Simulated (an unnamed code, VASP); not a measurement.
# Au: VASP beside the unnamed code

INCAR

```
SYSTEM = Au
PREC = Accurate
ENCUT = 500
EDIFF = 1E-6
ISMEAR = 0
SIGMA = 0.1
LREAL = .FALSE.
LASPH = .TRUE.
NELM = 120
ALGO = Normal
ISIF = 2
LWAVE = .FALSE.
LCHARG = .FALSE.
GGA = PE
NBANDS = 12
GGA_COMPAT = .FALSE.
```

File KPOINTS:

```
regular mesh
0
G
  8 8 8
  0 0 0
```

File POSCAR:

```
Au
1.0
    0.0000000000      2.0856442657      2.0856442657
    2.0856442657      0.0000000000      2.0856442657
    2.0856442657      2.0856442657      0.0000000000
Au
1
Direct
    0.0000000000      0.0000000000      0.0000000000
```

Input for the unnamed code:

```yaml
crystal:
  lattice:
    - [0.0, 2.0856442657, 2.0856442657]
    - [2.0856442657, 0.0, 2.0856442657]
    - [2.0856442657, 2.0856442657, 0.0]
  atoms:
    - { symbol: Au, position: [0.0, 0.0, 0.0] }
basis:
  ecutwfc: 420
kpoints:
  mp_grid: { grid: [8, 8, 8] }
hamiltonian:
  xc: pbe
scf:
  occupations: { method: gaussian, width: 0.1 }
output:
  forces: true
  stress: true
  eigenvalues: true
```

Alike in both runs: task single point; functional PBE; k mesh 8 × 8 × 8; occupations gaussian, width 0.1 eV; no spin polarisation.

|  | VASP | unnamed code |
| --- | --- | --- |
| version | VASP 6.6.1 | unnamed code |
| potentials or method | VASP PAW PBE potentials, release 64 (Au) | scalar-relativistic, plane waves, PAW |
| plane-wave cutoff (eV) | 500 | 420 |
| valence electrons in the cell | 11 | 19 |

VASP gave:

```
gap on the k mesh at the Fermi level (eV) : none
pressure (GPa)                            : -0.8
```

What did the unnamed code give for the same quantities?

gap on the k mesh at the Fermi level (eV): none; pressure (GPa): -0.6.

A gap of «none» marks a metal or a gap that the smearing closes. The functional is the same, so the differences come from potentials, cutoffs and numerics. VASP's potentials hold 11 valence electrons a cell and the unnamed code's 19, so a difference there can come from the potentials and not from the codes.

Spin-orbit coupling is off throughout.

Time and hardware:

- unnamed code: 0.57 s of wall time on 1 thread of an Intel Xeon Platinum 8488C (Sapphire Rapids), started by `dft run input.yaml --threads 1 --pin off --max-ram 2560MiB --backend cpu --events-out ev --progress --plain --runs-dir out`.

Each run was timed once on a host shared with other jobs, which can slow it. A run may also have computed things that aren't shown. The unnamed code was a development build.
